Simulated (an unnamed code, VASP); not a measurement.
## Sb: VASP beside the unnamed code

File INCAR:

```
SYSTEM = Sb
PREC     = Accurate       ! precision mode
ENCUT    = 600            ! plane-wave cutoff, eV
EDIFF    = 1E-6           ! SCF threshold, eV
ISMEAR   = 0              ! smearing method
SIGMA    = 0.1            ! smearing width, eV
LREAL    = .FALSE.        ! projectors in reciprocal space
LASPH    = .TRUE.         ! aspherical terms in the spheres
NELM     = 100            ! most SCF steps
ALGO     = Normal         ! electronic algorithm
ISIF     = 3              ! what is computed and relaxed
LWAVE    = .FALSE.        ! write WAVECAR
LCHARG   = .FALSE.        ! write CHGCAR
GGA      = PE             ! functional
IBRION   = 2              ! ionic algorithm
NSW      = 80             ! ionic steps
EDIFFG   = -0.05          ! ionic threshold
```

File KPOINTS:

```
Automatic mesh
0
G
  10 10 10
  0 0 0
```

POSCAR

```
Sb
1.0
   -1.4035283973      1.4035283973      1.4035283973
    1.4035283973     -1.4035283973      1.4035283973
    1.4035283973      1.4035283973     -1.4035283973
Sb
1
Direct
    0.0000000000      0.0000000000      0.0000000000
```

Input for the unnamed code:

```yaml
crystal:
  lattice:
    - [-1.4035283973, 1.4035283973, 1.4035283973]
    - [1.4035283973, -1.4035283973, 1.4035283973]
    - [1.4035283973, 1.4035283973, -1.4035283973]
  atoms:
    - { symbol: Sb, position: [0.0, 0.0, 0.0] }
basis:
  ecutwfc: 420
kpoints:
  mp_grid: { grid: [10, 10, 10] }
hamiltonian:
  xc: pbe
scf:
  occupations: { method: gaussian, width: 0.1 }
output:
  forces: true
  stress: true
  eigenvalues: true
relax:
  adjacent_minimum: "off"
  f_tol: 0.05
  max_steps: 60
  cell: { stress_tol: 0.5 }
```

Alike in both runs: task relaxation of cell and atoms; functional PBE; k mesh 10 × 10 × 10; occupations gaussian, width 0.1 eV; no spin polarisation.

|  | VASP | unnamed code |
| --- | --- | --- |
| version | VASP 6.6.1 | unnamed code |
| potentials or method | VASP PAW PBE potentials, release 64 (Sb), cutoff 600 eV | scalar-relativistic, plane waves, PAW |
| valence electrons in the cell | 5 | 15 |

VASP gave:

```
gap on the k mesh at the Fermi level, each at its own relaxed structure (eV) : none
relaxed volume (Å³/atom)                                                     : 27.58
relaxed cell length with the largest relative difference (Å)                 : 3.297
```

Question: Which values does the unnamed code return?

Answer: gap on the k mesh at the Fermi level, each at its own relaxed structure (eV): none; relaxed volume (Å³/atom): 27.41; relaxed cell length with the largest relative difference (Å): 3.290.

A gap of «none» marks a metal or a gap that the smearing closes. VASP's potentials hold 5 valence electrons a cell and the unnamed code's 15, so a difference there can come from the potentials and not from the codes.

Spin-orbit coupling is off throughout. Noted on VASP's run: the volume moved by over 15 %.

How long it took:

- unnamed code: 12 s of wall time on 1 thread of an Arm Neoverse V1, started by `dft run input.yaml --threads 1 --pin off --max-ram 2560MiB --backend cpu --events-out ev --progress --plain --runs-dir out`.

Each time is that of a single run on a shared host, so it is rough. The unnamed code's time covers its whole relaxation, of 13 steps. The unnamed code was a development build. These times show the scale of the cost.
